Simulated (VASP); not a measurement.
Runs of VASP 6.6.1 on HoO. The structure is that of space group P-6m2 (No. 187), or close to it. The cells are those of the table. The cell was generated, and may not be a known phase.

```csv
task,cell,k mesh,gap on the mesh (eV),pressure (GPa),relaxed volume (Å³/atom)
single point,"a = 3.250, b = 3.250, c = 3.079 Å, angles 90.0, 90.0, 120.0°, 2 atoms",6 × 6 × 6,none,0.9,-
relaxation of cell and atoms,"relaxed from a = 3.250, b = 3.250, c = 3.079 Å, angles 90.0, 90.0, 120.0°, 2 atoms",18 × 18 × 18,none,0.0,14.17
single point,"a = 3.147, b = 3.147, c = 5.250 Å, angles 90.0, 90.0, 120.0°, 2 atoms",6 × 6 × 4,none,-10.1,-
single point,"a = 3.239, b = 3.239, c = 3.099 Å, angles 90.0, 90.0, 120.0°, 2 atoms",18 × 18 × 18,none,0.9,-
single point,"a = 3.247, b = 3.247, c = 3.097 Å, angles 90.0, 90.0, 120.0°, 2 atoms",6 × 6 × 4,none,(a),-
relaxation of cell and atoms,"relaxed from a = 3.247, b = 3.247, c = 3.097 Å, angles 90.0, 90.0, 120.0°, 2 atoms",6 × 6 × 6,none,-0.3,14.21
relaxation of cell and atoms,"relaxed from a = 3.147, b = 3.147, c = 5.250 Å, angles 90.0, 90.0, 120.0°, 2 atoms",6 × 6 × 4,none,0.0,(b)
```

Alike in all rows: level PBE; potentials or basis VASP PAW PBE potentials, release 64 (Ho_3, O), 4f in core; no spin polarisation; cutoff (eV) 600; smearing gaussian 0.1 eV.

**Question.** Estimate the missing entries.

**Answer.** (a) 0.8; (b) 14.22.

Caveats: some runs use coarse meshes; spin-orbit coupling is left out, which moves the levels of the heavy elements; the 4f electrons are frozen in the core, so they carry no moment and show no levels; an odd number of electrons without spin polarisation forces a metal; a magnetic or distorted state may lie lower; the run has no spin polarisation; the volume moved by over 15 % at a fixed basis, so the end points are rough (at least some runs).

A k mesh can miss the band edges, and the runs leave out spin-orbit coupling on Ho.

A gap of «none» marks levels without a gap at the run's occupations.

Wall-clock times with 2 atoms in the input: PBE single point (4 runs), 6.8 to 86 s each; PBE cell relaxation (3 runs), 11 s to 3.3 min each. They ran on one MPI rank of AMD EPYC 9R45 (Zen 5). Launch command: `mpirun -np 1 vasp_std > vasp.out`. This isn't a like-for-like benchmark. The hosts were shared with other jobs.
